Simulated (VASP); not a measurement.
# Co (P6/mmm) in VASP: a series of runs, part 2 of 2

VASP 6.6.1.

### Step 5. Single point, PBE (11.84 Å³/atom)

This run uses another cell than the first one, of 11.84 Å³/atom.

Contents of INCAR:

```
SYSTEM = Co
PREC = Accurate
ENCUT = 520
EDIFF = 1E-6
ISMEAR = -1
SIGMA = 0.1
LREAL = .FALSE.
LASPH = .TRUE.
NELM = 100
ALGO = Normal
ISIF = 2
LWAVE = .FALSE.
LCHARG = .TRUE.
GGA = PE
LELF = .TRUE.
LVHAR = .TRUE.
NBANDS = 20
```

Contents of KPOINTS:

```
regular mesh
0
G
  11 11 15
  0 0 0
```

Contents of POSCAR:

```
Co
1.0
    4.0600988445      0.0000000000      0.0000000000
   -2.0300494223      3.5161487412      0.0000000000
    0.0000000000      0.0000000000      2.4886698086
Co
3
Direct
    0.0000000000      0.0000000000      0.0000000000
    0.3333333333      0.6666666667      0.5000000000
    0.6666666667      0.3333333333      0.5000000000
```

Potentials or basis: VASP PAW PBE potentials, release 64 (Co).

Command:

```bash
$ cat potpaw_PBE.64/Co/POTCAR > POTCAR
$ mpirun -np 1 vasp_std > vasp.out
```

OUTCAR:

```text
SYSTEM = Co
   PREC = Accurate
   ENCUT = 520
   EDIFF = 1E-6
   ISMEAR = -1
   LREAL = .FALSE.
   LASPH = .TRUE.
   NELM = 100
   ISIF = 2
   GGA = PE

 ion  position               nearest neighbor table
   1  0.000  0.000  0.000-   2 2.65   3 2.65   2 2.65   3 2.65   3 2.65   3 2.65   2 2.65   2 2.65
                             3 2.65   3 2.65   2 2.65   2 2.65
   2  0.333  0.667  0.500-   3 2.34   3 2.34   3 2.34   1 2.65   1 2.65   1 2.65   1 2.65   1 2.65
                             1 2.65
   3  0.667  0.333  0.500-   2 2.34   2 2.34   2 2.34   1 2.65   1 2.65   1 2.65   1 2.65   1 2.65
                             1 2.65

  LATTYP: Found a hexagonal cell.
 ALAT       =     4.0600988445
 C/A-ratio  =     0.6129579362

  Lattice vectors:

 A1 = (   4.0600988445,   0.0000000000,   0.0000000000)
 A2 = (  -2.0300494223,   3.5161487412,   0.0000000000)
 A3 = (   0.0000000000,   0.0000000000,   2.4886698086)

Analysis of symmetry for initial positions (statically):
=====================================================================
 Subroutine PRICEL returns:
 Original cell was already a primitive cell.

 Routine SETGRP: Setting up the symmetry group for a
 hexagonal supercell.

 Subroutine GETGRP returns: Found 24 space group operations
 (whereof 24 operations were pure point group operations)
 out of a pool of 24 trial point group operations.

The static configuration has the point symmetry D_6h.

Analysis of symmetry for dynamics (positions and initial velocities):
=====================================================================
 Subroutine PRICEL returns:
 Original cell was already a primitive cell.

 Routine SETGRP: Setting up the symmetry group for a
 hexagonal supercell.

 Subroutine GETGRP returns: Found 24 space group operations
 (whereof 24 operations were pure point group operations)
 out of a pool of 24 trial point group operations.

The dynamic configuration has the point symmetry D_6h.

 Subroutine INISYM returns: Found 24 space group operations
 (whereof 24 operations are pure point group operations),
 and found     1 'primitive' translations

----------------------------------------------------------------------------------------

                                     Primitive cell

  volume of cell :      35.5280

  direct lattice vectors                    reciprocal lattice vectors
     4.060098844  0.000000000  0.000000000     0.246299422  0.142201038  0.000000000
    -2.030049422  3.516148741  0.000000000     0.000000000  0.284402076  0.000000000
     0.000000000  0.000000000  2.488669809     0.000000000  0.000000000  0.401821084

  length of vectors
     4.060098844  4.060098845  2.488669809     0.284402076  0.284402076  0.401821084

  position of ions in fractional coordinates (direct lattice)
     0.000000000  0.000000000  0.000000000
     0.333333333  0.666666667  0.500000000
     0.666666667  0.333333333  0.500000000

  ion indices of the primitive-cell ions
   primitive index   ion index
                 1           1
                 2           2
                 3           3

----------------------------------------------------------------------------------------

 KPOINTS: regular mesh

Automatic generation of k-mesh.
 Grid dimensions read from file:
 generate k-points for:   11   11   15

 Generating k-lattice:

  Cartesian coordinates                     Fractional coordinates (reciprocal lattice)
     0.022390857  0.012927367  0.000000000     0.090909091 -0.000000000  0.000000000
     0.000000000  0.025854734  0.000000000     0.000000000  0.090909091  0.000000000
     0.000000000  0.000000000  0.026788072     0.000000000  0.000000000  0.066666667

  Length of vectors
     0.025854734  0.025854734  0.026788072

  Shift w.r.t. Gamma in fractional coordinates (k-lattice)
     0.000000000  0.000000000  0.000000000

 Subroutine IBZKPT returns following result:
 ===========================================

 Found    128 irreducible k-points:

 Following reciprocal coordinates:
            Coordinates               Weight
  0.000000  0.000000  0.000000      1.000000
  0.090909 -0.000000  0.000000      6.000000
  0.181818 -0.000000  0.000000      6.000000
  0.272727 -0.000000  0.000000      6.000000
  0.363636  0.000000  0.000000      6.000000
  0.454545 -0.000000  0.000000      6.000000
[... 16 lines left out ...]
  0.090909  0.090909  0.066667     12.000000
  0.181818  0.090909  0.066667     24.000000
 [... further k-points ...]
   k-points           NKPTS =    128   k-points in BZ     NKDIM =    128   number of bands    NBANDS=     20
   number of dos      NEDOS =    301   number of ions     NIONS =      3
   total plane-waves  NPLWV =  18000
   dimension x,y,z NGX =    30 NGY =   30 NGZ =   20
   dimension x,y,z NGXF=    60 NGYF=   60 NGZF=   40
   ions per type =               3
   NGX,Y,Z   is equivalent  to a cutoff of  12.28, 12.28, 13.36 a.u.
   NGXF,Y,Z  is equivalent  to a cutoff of  24.57, 24.57, 26.72 a.u.
 SYSTEM =  Co
   PREC   = accura    normal or accurate (medium, high low for compatibility)
   ISTART =      0    job   : 0-new  1-cont  2-samecut
   ICHARG =      2    charge: 1-file 2-atom 10-const
   ISPIN  =      1    spin polarized calculation?
   LNONCOLLINEAR =      F non collinear calculations
   LSORBIT =      F    spin-orbit coupling
   LASPH  =      T    aspherical Exc in radial PAW
   ENCUT  =  520.0 eV  38.22 Ry    6.18 a.u.   7.55  7.55  4.63*2*pi/ulx,y,z
   NELM   =    100;   NELMIN=  2; NELMDL= -5     # of ELM steps
   EDIFF  = 0.1E-05   stopping-criterion for ELM
   LREAL  =      F    real-space projection
   EDIFFG = 0.1E-04   stopping-criterion for IOM
   NSW    =      0    number of steps for IOM
   IBRION =     -1    ionic relax: 0-MD 1-quasi-New 2-CG
   NFREE  =      0    steps in history (QN), initial steepest desc. (CG)
   ISIF   =      2    stress and relaxation
   ISYM   =      2    0-nonsym 1-usesym 2-fastsym
   POTIM  = 0.5000    time-step for ionic-motion
   TEBEG  =    0.0;   TEEND  =   0.0 temperature during run
   PSTRESS=    0.0 pullay stress
   NELECT =      27.0000    total number of electrons
   NUPDOWN=      -1.0000    fix difference up-down
   EMIN   =  10.00;   EMAX   =-10.00  energy-range for DOS
   EFERMI =   0.00;   METHOD = LEGACY
   ISMEAR =    -1;   SIGMA  =   0.10  broadening in eV -4-tet -1-fermi 0-gaus
   EFERMI_NEDOS =   21; number of points for ismear=-14 and -15
   IALGO  =     38    algorithm
   IMIX   =      4    mixing-type and parameters
     AMIX     =   0.40;   BMIX     =  1.00
     AMIX_MAG =   1.60;   BMIX_MAG =  1.00
  volume/ion in A,a.u.               =      11.84        79.92
  Fermi-wavevector in a.u.,A,eV,Ry     =   1.493960  2.823176 30.367078  2.231917
  Thomas-Fermi vector in A             =   2.606294
   LORBIT       =      0    0 simple, 1 ext, 2 COOP (PROOUT), +10 PAW based schemes
   GGA     = PE    functional components
   LHFCALC =     F    Hartree Fock is set to
   AEXX    =    0.0000 exact exchange contribution
   IVDW    =     0    specifies the selected vdW correction
   LEPSILON=     F    determine dielectric tensor
   LRPA    =     F    only Hartree local field effects (RPA)
 non-spin polarized calculation
  energy-cutoff  :      520.00
  volume of cell :       35.53
 maximum number of plane-waves:       972
 NGX is ok and might be reduce to    30
   NGX = 15   NGY = 15   NGZ =  9

 number of electron      26.9999975 magnetization

 Free energy of the ion-electron system (eV)
  ---------------------------------------------------
  ext. energy  EPLUGINS =         0.00000000
  ---------------------------------------------------
  free energy    TOTEN  =       -19.89096136 eV

  energy without entropy =      -19.54472224  energy(sigma->0) =      -19.71784180

 E-fermi :   8.8993     XC(G=0): -12.9016

 val. band max:        8.8993286876   @ k =   0.0909  -0.0000   0.4667
 cond. band min:       8.9007042005   @ k =   0.2727   0.2727   0.1333
 fundamental gap:      0.0013755129
 Fermi energy:         8.8993481087

 k-point     1 :       0.0000    0.0000    0.0000
  band No.  band energies     occupation
      1       0.6639      2.00000
      2       5.3886      2.00000
      3       6.4555      2.00000
      4       6.4555      2.00000
      5       6.4793      2.00000
      6       6.4793      2.00000
[... 12 lines left out ...]
     19      15.3315      0.00000
[... 513 lines left out ...]
      4       6.0041      2.00000
      5       6.4779      2.00000
      6       6.8669      2.00000
[... 12 lines left out ...]
     19      16.4955      0.00000
     20      18.1398      0.00000

 [... further k-points ...]

------------------------ aborting loop because EDIFF is reached ----------------------------------------

  FORCE on cell =-STRESS in cart. coord.  units (eV):
  Direction    XX          YY          ZZ          XY          YZ          ZX
  --------------------------------------------------------------------------------------
  -------------------------------------------------------------------------------------
  Total       -4.6788989     -4.6788989     -4.3451220      0.0000000      0.0000000      0.0000000
  in kB     -211.0003211   -211.0003211   -195.9482678      0.0000000      0.0000000      0.0000000
  external PRESSURE =    -205.9829700 kB  Pullay stress =       0.0000000 kB

 VOLUME and BASIS-vectors are now :
 -----------------------------------------------------------------------------
  energy-cutoff  :      520.00
  volume of cell :       35.53
      direct lattice vectors                 reciprocal lattice vectors
     4.060098844  0.000000000  0.000000000     0.246299422  0.142201038  0.000000000
    -2.030049422  3.516148741  0.000000000     0.000000000  0.284402076  0.000000000
     0.000000000  0.000000000  2.488669809     0.000000000  0.000000000  0.401821084

 POSITION                                       TOTAL-FORCE (eV/Angst)
 -----------------------------------------------------------------------------------
      0.00000      0.00000      0.00000        -0.000000      0.000000      0.000000
     -0.00000      2.34410      1.24433        -0.000000      0.000000      0.000000
      2.03005      1.17205      1.24433         0.000000      0.000000     -0.000000
 -----------------------------------------------------------------------------------
    total drift:                               -0.000000      0.000000      0.000000

  FREE ENERGIE OF THE ION-ELECTRON SYSTEM (eV)
  ---------------------------------------------------
  free  energy   TOTEN  =       -19.8909613556 eV

  energy  without entropy=      -19.5447222388  energy(sigma->0) =      -19.71784180
```

stdout:

```text
POSCAR found type information on POSCAR Co
 POSCAR found :  1 types and       3 ions
 scaLAPACK will be used
 LDA part: xc-table for (Slater+PW92), standard interpolation
 POSCAR, INCAR and KPOINTS ok, starting setup
 FFT: planning ... GRIDC
 FFT: planning ... GRID_SOFT
 FFT: planning ... GRID
 WAVECAR not read
 entering main loop
```

Wall time 1.9 min (1 thread of AMD EPYC 7R43 (Zen 3), shared host); peak memory 0.16 GiB.

What came out:

| Quantity | Value |
| --- | --- |
| Free energy | -19.8910 eV |
| Pressure | -20.6 GPa |
| Band gap on the k mesh | zero (an odd number of electrons rules out a gap without spin polarisation) |

Caveat: the cell stands under tension; the run has no spin polarisation. Spin polarisation is off, so any magnetic state and its effect on volume and gap are missing.

### Step 6. Single point, PBE

Contents of INCAR:

```
PREC = Accurate ; ENCUT = 520
EDIFF = 1E-6 ; ISMEAR = -1
SIGMA = 0.1 ; LREAL = False
LASPH = True ; NELM = 100
ALGO = Normal ; ISIF = 2
LWAVE = False ; LCHARG = False
GGA = PE ; NBANDS = 20
```

Contents of KPOINTS:

```
regular mesh
0
Gamma
  12 12 17
```

Contents of POSCAR:

```
Co
1.0
    3.9095844549      0.0000000000      0.0000000000
   -1.9547922275      3.3857994561      0.0000000000
    0.0000000000      0.0000000000      2.3964108189
Co
3
Direct
    0.0000000000      0.0000000000      0.0000000000
    0.3333333333      0.6666666667      0.5000000000
    0.6666666667      0.3333333333      0.5000000000
```

Potentials or basis: VASP PAW PBE potentials, release 64 (Co).

Command:

```bash
$ cat potpaw_PBE.64/Co/POTCAR > POTCAR
$ mpirun -np 1 vasp_std > vasp.out
```

Wall time 2.7 min (1 thread of AMD EPYC 7R43 (Zen 3), shared host); peak memory 0.17 GiB.

Results (log left out):

```yaml
Free_energy: -20.1749 eV
Pressure: -0.6 GPa
Band_gap_on_the_k_mesh: zero (an odd number of electrons rules out a gap without spin polarisation)
```

Stress tensor (GPa, compression positive):
```
-0.68  0.00  0.00
 0.00 -0.68  0.00
 0.00  0.00 -0.45
```

Levels at points of the mesh, in eV from the Fermi level:
```
           k point  band 10  band 11  band 12  band 13  band 14  band 15  band 16  band 17  band 18  band 19
(0.00, 0.00, 0.00)    -1.52    -0.96    -0.96    -0.92    -0.92     0.44     0.44     7.00     7.00     7.02
(0.50, 0.00, 0.00)    -0.84    -0.82    -0.17     0.05     0.08     0.10     0.21     0.34     0.46     7.63
```

Caveat: the run has no spin polarisation. Spin polarisation is off, so any magnetic state and its effect on volume and gap are missing.

### Step 7. Overview

```tsv
cell	k mesh	gap on the mesh (eV)	pressure (GPa)
a = 3.910, b = 3.910, c = 2.396 Å, angles 90.0, 90.0, 120.0°, 3 atoms	11 × 11 × 15	none	-0.7
a = 3.961, b = 3.961, c = 2.428 Å, angles 90.0, 90.0, 120.0°, 3 atoms	11 × 11 × 15	none	-8.9
a = 4.011, b = 4.011, c = 2.459 Å, angles 90.0, 90.0, 120.0°, 3 atoms	11 × 11 × 15	none	-15.4
a = 4.060, b = 4.060, c = 2.489 Å, angles 90.0, 90.0, 120.0°, 3 atoms	11 × 11 × 15	none	-20.6
a = 3.910, b = 3.910, c = 2.396 Å, angles 90.0, 90.0, 120.0°, 3 atoms	12 × 12 × 17	none	-0.6
```

Alike in all rows: task single point; level PBE; potentials or basis VASP PAW PBE potentials, release 64 (Co); no spin polarisation; cutoff (eV) 520; smearing fermi-dirac 0.1 eV.

Caveats: the run has no spin polarisation; the cell stands under tension (at least some runs).

Total energies depend on the potentials used, so only differences within one code and one set of settings carry meaning.
